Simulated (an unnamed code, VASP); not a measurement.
# Two plane-wave programs on TeAs2S2

File INCAR:

```
SYSTEM = TeAs2S2
PREC     = Accurate       ! precision mode
ENCUT    = 520            ! plane-wave cutoff, eV
EDIFF    = 1E-6           ! SCF threshold, eV
ISMEAR   = -1             ! smearing method
SIGMA    = 0.02           ! smearing width, eV
LREAL    = .FALSE.        ! projectors in reciprocal space
LASPH    = .TRUE.         ! aspherical terms in the spheres
NELM     = 100            ! most SCF steps
ALGO     = Normal         ! electronic algorithm
ISIF     = 2              ! what is computed and relaxed
LWAVE    = .FALSE.        ! write WAVECAR
LCHARG   = .TRUE.         ! write CHGCAR
GGA      = PE             ! functional
LELF     = .TRUE.         ! ELF
LVHAR    = .TRUE.       
NBANDS   = 22             ! bands
```

File KPOINTS:

```
regular mesh
0
G
  8 8 8
  0 0 0
```

Contents of POSCAR:

```
TeAs2S2
1.0
    1.8644338460      1.0764313829      9.1755421037
   -1.8644338460      1.0764313829      9.1755421037
    0.0000000000     -2.1528627658      9.1755421037
As S Te
2 2 1
Direct
    0.4048926053      0.4048926053      0.4048926053
    0.5951073947      0.5951073947      0.5951073947
    0.2146278578      0.2146278578      0.2146278578
    0.7853721422      0.7853721422      0.7853721422
    0.0000000000      0.0000000000      0.0000000000
```

Input for the unnamed code:

```yaml
crystal:
  lattice:
    - [1.864433846, 1.0764313829, 9.1755421037]
    - [-1.864433846, 1.0764313829, 9.1755421037]
    - [0.0, -2.1528627658, 9.1755421037]
  atoms:
    - { symbol: As, position: [0.4048926053, 0.4048926053, 0.4048926053] }
    - { symbol: As, position: [0.5951073947, 0.5951073947, 0.5951073947] }
    - { symbol: S, position: [0.2146278578, 0.2146278578, 0.2146278578] }
    - { symbol: S, position: [0.7853721422, 0.7853721422, 0.7853721422] }
    - { symbol: Te, position: [0.0, 0.0, 0.0] }
kpoints:
  mp_grid: { grid: [8, 8, 8] }
  band_path:
    path:
      - [0.0, 0.0, 0.0]
      - [0.5, 0.5, 0.5]
      - [0.8241580818, 0.1758419182, 0.5]
      - [0.5, -0.1758419182, 0.1758419182]
      - [0.5, 0.0, 0.0]
      - [0.3379209591, -0.3379209591, 0.0]
      - [0.6620790409, 0.0, 0.3379209591]
      - [0.5, 0.0, 0.5]
      - [0.375, -0.5, -0.5]
      - [0.356771, 0.450521, 0.450521]
      - [0.332031, 0.446615, 0.446615]
    npoints: 1
hamiltonian:
  xc: pbe
scf:
  occupations: { method: fermi_dirac, width: 0.02 }
  n_extra_bands: 5
output:
  forces: true
  stress: true
  eigenvalues: true
```

Change from the starting cell: hydrostatic strain -1.0%.

Alike in both runs: task single point; functional PBE; k mesh 8 × 8 × 8; occupations fermi-dirac, width 0.02 eV; no spin polarisation.

|  | VASP | unnamed code |
| --- | --- | --- |
| version | VASP 6.6.1 | unnamed code |
| potentials or method | VASP PAW PBE potentials, release 64 (As, S, Te) | plane waves, PAW |
| plane-wave cutoff (eV) | 520 | 420 |
| valence electrons in the cell | 28 | 58 |

```csv
,VASP,unnamed code,unnamed code less VASP
pressure (GPa),3.6,3.6,0.00
"traceless stress, the component that is largest in VASP (GPa)",-0.54,-0.54,-0.005
rms of the force components (eV/Å),0.023,0.023,-0.0004
```

Atom by atom the forces differ by 0.002 eV/Å (rms over components). VASP's potentials hold 28 valence electrons a cell and the unnamed code's 58, so a difference there can come from the potentials and not from the codes.

Spin-orbit coupling is off throughout.

Time and hardware:

|  | unnamed code | VASP |
| --- | --- | --- |
| wall time | 4.7 s | not given |
| run on | 4 threads | 1 core |
| processor | Arm Neoverse V1 | AMD EPYC 7R43 (Zen 3) |
| launch command | `dft run input.yaml --threads 4 --pin off --max-ram 4608MiB --backend cpu --events-out ev --progress --plain --runs-dir out` | `mpirun -np 1 vasp_std > vasp.out` |

Each time is that of a single run on a shared host, so it is rough. A run may also have computed things that aren't shown. The unnamed code was a development build. These times show the scale of the cost.
